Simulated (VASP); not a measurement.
# PbF2 in VASP: single point with PBE

Aim: the single point of PbF2 with PBE.

All numbers are computed with VASP 6.6.1; they aren't measurements. Logs are shortened: lines on timing, memory, paths and dates and some standing lists are left out, and cuts for length are marked.

**1. The cell of the first run**

The cell holds a slab with vacuum, 9 atoms: a = 4.243 Å, b = 4.243 Å, c = 23.660 Å, α = 90.00°, β = 90.00°, γ = 120.00°.

**2. Single point, PBE**

Contents of INCAR:

```
SYSTEM = PbF2
PREC = Accurate ; ENCUT = 520
EDIFF = 1E-7 ; ISMEAR = 0
SIGMA = 0.05 ; LREAL = .False.
LASPH = .True. ; NELM = 60
ALGO = Normal ; ISIF = 2
LWAVE = .False. ; LCHARG = .True.
LDIPOL = .True. ; IDIPOL = 3
DIPOL = 0.5 0.5 0.500 ; GGA = PE
LELF = .True. ; LVHAR = .True.
LVACPOTAV = .True. ; NBANDS = 52
```

Contents of KPOINTS:

```
Automatic mesh
0
Gamma
  9 9 1
  0 0 0
```

Contents of POSCAR:

```
PbF2
1.0
    4.2427419478      0.0000000000      0.0000000000
   -2.1213709739      3.6743223085      0.0000000000
    0.0000000000      0.0000000000     23.6604607353
F Pb
6 3
Direct
    0.0000000000      0.0000000000      0.3169845289
    0.3333333333      0.6666666667      0.3901907173
    0.6666666667      0.3333333333      0.4633969058
    0.0000000000      0.0000000000      0.5366030942
    0.3333333333      0.6666666667      0.6098092827
    0.6666666667      0.3333333333      0.6830154711
    0.6666666667      0.3333333333      0.3535876231
    0.3333333333      0.6666666667      0.5000000000
    0.0000000000      0.0000000000      0.6464123769
```

Potentials or basis: VASP PAW PBE potentials, release 64 (F, Pb_d).

The run is started by

```sh
> cat potpaw_PBE.64/F/POTCAR potpaw_PBE.64/Pb_d/POTCAR > POTCAR
> mpirun -np 1 vasp_std > vasp.out
```

OUTCAR:

```text
SYSTEM = PbF2
   PREC = Accurate
   ENCUT = 520
   EDIFF = 1E-7
   ISMEAR = 0
   LREAL = .False.
   LASPH = .True.
   NELM = 60
   ISIF = 2
   GGA = PE

 ion  position               nearest neighbor table
   1  0.000  0.000  0.317-   7 2.60   7 2.60   7 2.60
   2  0.333  0.667  0.390-   7 2.60   7 2.60   7 2.60   8 2.60
   3  0.667  0.333  0.463-   8 2.60   8 2.60   8 2.60   7 2.60
   4  0.000  0.000  0.537-   8 2.60   8 2.60   8 2.60   9 2.60
   5  0.333  0.667  0.610-   9 2.60   9 2.60   9 2.60   8 2.60
   6  0.667  0.333  0.683-   9 2.60   9 2.60   9 2.60
   7  0.667  0.333  0.354-   1 2.60   2 2.60   2 2.60   1 2.60   1 2.60   2 2.60   3 2.60
   8  0.333  0.667  0.500-   4 2.60   3 2.60   3 2.60   4 2.60   4 2.60   3 2.60   2 2.60   5 2.60

   9  0.000  0.000  0.646-   6 2.60   5 2.60   6 2.60   5 2.60   6 2.60   5 2.60   4 2.60

  LATTYP: Found a hexagonal cell.
 ALAT       =     4.2427419478
 C/A-ratio  =     5.5766909764

  Lattice vectors:

 A1 = (   4.2427419478,   0.0000000000,   0.0000000000)
 A2 = (  -2.1213709739,   3.6743223085,   0.0000000000)
 A3 = (   0.0000000000,   0.0000000000,  23.6604607353)

Analysis of symmetry for initial positions (statically):
=====================================================================
 Subroutine PRICEL returns:
 Original cell was already a primitive cell.

 Routine SETGRP: Setting up the symmetry group for a
 hexagonal supercell.

 Subroutine GETGRP returns: Found 12 space group operations
 (whereof  6 operations were pure point group operations)
 out of a pool of 24 trial point group operations.

The static configuration has the point symmetry C_3v.
 The point group associated with its full space group is D_3d.

Analysis of symmetry for dynamics (positions and initial velocities):
=====================================================================
 Subroutine PRICEL returns:
 Original cell was already a primitive cell.

 Routine SETGRP: Setting up the symmetry group for a
 hexagonal supercell.

 Subroutine GETGRP returns: Found 12 space group operations
 (whereof  6 operations were pure point group operations)
 out of a pool of 24 trial point group operations.

The dynamic configuration has the point symmetry C_3v.
 The point group associated with its full space group is D_3d.

 Subroutine INISYM returns: Found 12 space group operations
[... 106 lines left out ...]
   POTIM  = 0.5000    time-step for ionic-motion
   TEBEG  =    0.0;   TEEND  =   0.0 temperature during run
   PSTRESS=    0.0 pullay stress
   NELECT =      84.0000    total number of electrons
   NUPDOWN=      -1.0000    fix difference up-down
   EMIN   =  10.00;   EMAX   =-10.00  energy-range for DOS
   EFERMI =   0.00;   METHOD = LEGACY
   ISMEAR =     0;   SIGMA  =   0.05  broadening in eV -4-tet -1-fermi 0-gaus
   EFERMI_NEDOS =   21; number of points for ismear=-14 and -15
   IALGO  =     38    algorithm
   IMIX   =      4    mixing-type and parameters
     AMIX     =   0.40;   BMIX     =  1.00
     AMIX_MAG =   1.60;   BMIX_MAG =  1.00
  volume/ion in A,a.u.               =      40.98       276.57
  Fermi-wavevector in a.u.,A,eV,Ry     =   0.999737  1.889228 13.598658  0.999473
  Thomas-Fermi vector in A             =   2.132047
   LORBIT       =      0    0 simple, 1 ext, 2 COOP (PROOUT), +10 PAW based schemes
   GGA     = PE    functional components
   LHFCALC =     F    Hartree Fock is set to
   AEXX    =    0.0000 exact exchange contribution
   IVDW    =     0    specifies the selected vdW correction
   LEPSILON=     F    determine dielectric tensor
   LRPA    =     F    only Hartree local field effects (RPA)
 non-spin polarized calculation
 Gauss-broadening in eV      SIGMA  =   0.05
  energy-cutoff  :      520.00
  volume of cell :      368.85
 maximum number of plane-waves:      9969
 NGX is ok and might be reduce to    32
   NGX = 15   NGY = 15   NGZ = 87

 number of electron      83.9999993 magnetization

 dipolmoment           0.000000      0.000000      0.000001 electrons x Angstroem

 Free energy of the ion-electron system (eV)
  ---------------------------------------------------
  ext. energy  EPLUGINS =         0.00000000
  ---------------------------------------------------
  free energy    TOTEN  =       -42.58633471 eV

  energy without entropy =      -42.58633471  energy(sigma->0) =      -42.58633471

 E-fermi :  -3.0539     XC(G=0):  -4.5060

 val. band max:       -3.3350238305   @ k =   0.3333   0.3333   0.0000
 cond. band min:       0.9305750576   @ k =   0.4444  -0.0000   0.0000
 fundamental gap:      4.2655988881
 Fermi energy:        -3.0538612807

 k-point     1 :       0.0000    0.0000    0.0000
  band No.  band energies     occupation
      1     -24.4526      2.00000
      2     -24.2131      2.00000
      3     -24.0379      2.00000
      4     -23.9680      2.00000
      5     -23.1503      2.00000
      6     -23.1496      2.00000
[... 649 lines left out ...]
     51       4.0964      0.00000
     52       6.5096      0.00000

------------------------ aborting loop because EDIFF is reached ----------------------------------------

  FORCE on cell =-STRESS in cart. coord.  units (eV):
  Direction    XX          YY          ZZ          XY          YZ          ZX
  --------------------------------------------------------------------------------------
  -------------------------------------------------------------------------------------
  Total       -2.7776825     -2.7776825     -1.6576863      0.0000000     -0.0000000      0.0000000
  in kB      -12.0655220    -12.0655220     -7.2005531      0.0000000     -0.0000000      0.0000000
  external PRESSURE =     -10.4438657 kB  Pullay stress =       0.0000000 kB

 VOLUME and BASIS-vectors are now :
 -----------------------------------------------------------------------------
  energy-cutoff  :      520.00
  volume of cell :      368.85
      direct lattice vectors                 reciprocal lattice vectors
     4.242741948  0.000000000  0.000000000     0.235696635  0.136079516  0.000000000
    -2.121370974  3.674322308  0.000000000     0.000000000  0.272159031  0.000000000
     0.000000000  0.000000000 23.660460735     0.000000000  0.000000000  0.042264604

 POSITION                                       TOTAL-FORCE (eV/Angst)
 -----------------------------------------------------------------------------------
      0.00000      0.00000      7.50000         0.000000     -0.000000      0.285009
     -0.00000      2.44955      9.23209        -0.000000      0.000000      0.174491
      2.12137      1.22477     10.96418         0.000000      0.000000     -0.171914
      0.00000      0.00000     12.69628        -0.000000     -0.000000      0.171914
     -0.00000      2.44955     14.42837        -0.000000     -0.000000     -0.174491
      2.12137      1.22477     16.16046        -0.000000     -0.000000     -0.285009
      2.12137      1.22477      8.36605         0.000000      0.000000     -0.246354
     -0.00000      2.44955     11.83023        -0.000000     -0.000000     -0.000000
      0.00000      0.00000     15.29441        -0.000000     -0.000000      0.246354
 -----------------------------------------------------------------------------------
    total drift:                                0.000000      0.000000      0.000011

  FREE ENERGIE OF THE ION-ELECTRON SYSTEM (eV)
  ---------------------------------------------------
  free  energy   TOTEN  =       -42.5863347085 eV

  energy  without entropy=      -42.5863347085  energy(sigma->0) =      -42.58633471

 vacuum level on the upper side and lower side of the slab         3.864         3.864
```

OSZICAR:

```text
N       E                     dE             d eps       ncg     rms          rms(c)
DAV:   1     0.103216043247E+04    0.10322E+04   -0.39585E+04  1296   0.150E+03
DAV:   2     0.108753386164E+03   -0.92341E+03   -0.88279E+03  1492   0.423E+02
DAV:   3    -0.427292101469E+02   -0.15148E+03   -0.14994E+03  1540   0.204E+02
[... 17 lines left out ...]
DAV:  21    -0.425863330785E+02   -0.71331E-05   -0.36778E-07  1112   0.270E-03    0.450E-04
DAV:  22    -0.425863339115E+02   -0.83306E-06   -0.27471E-08   984   0.131E-03    0.206E-04
DAV:  23    -0.425863344654E+02   -0.55389E-06   -0.22987E-08   848   0.877E-04    0.648E-05
DAV:  24    -0.425863346095E+02   -0.14406E-06   -0.75474E-09   904   0.598E-04    0.453E-05
DAV:  25    -0.425863347085E+02   -0.99057E-07   -0.53930E-09   872   0.309E-04
   1 F= -.42586335E+02 E0= -.42586335E+02  d E =-.257304E-16
```

Run time: 12 min. Hardware: 1 thread of Intel Xeon 8259CL, shared host; peak memory 0.54 GiB.

Results:

- Free energy: -42.5863 eV
- Largest force: 0.285 eV/Å
- Band gap on the k mesh: 4.27 eV (least direct gap 4.36 eV)

Forces on the atoms (eV/Å):
```
F    0.000  0.000  0.285
F    0.000  0.000  0.174
F    0.000  0.000 -0.172
F    0.000  0.000  0.172
F    0.000  0.000 -0.174
F    0.000  0.000 -0.285
Pb   0.000  0.000 -0.246
Pb   0.000  0.000  0.000
Pb   0.000  0.000  0.246
```

Levels at points of the mesh, in eV from the valence-band top:
| k point | band 40 | band 41 | band 42 | band 43 | band 44 | band 45 |
| --- | --- | --- | --- | --- | --- | --- |
| (0.00, 0.00, 0.00) | -1.05 | -0.99 | -0.65 | 4.35 | 4.46 | 5.53 |

Caveat: spin-orbit coupling is left out, which moves the levels of the heavy elements.
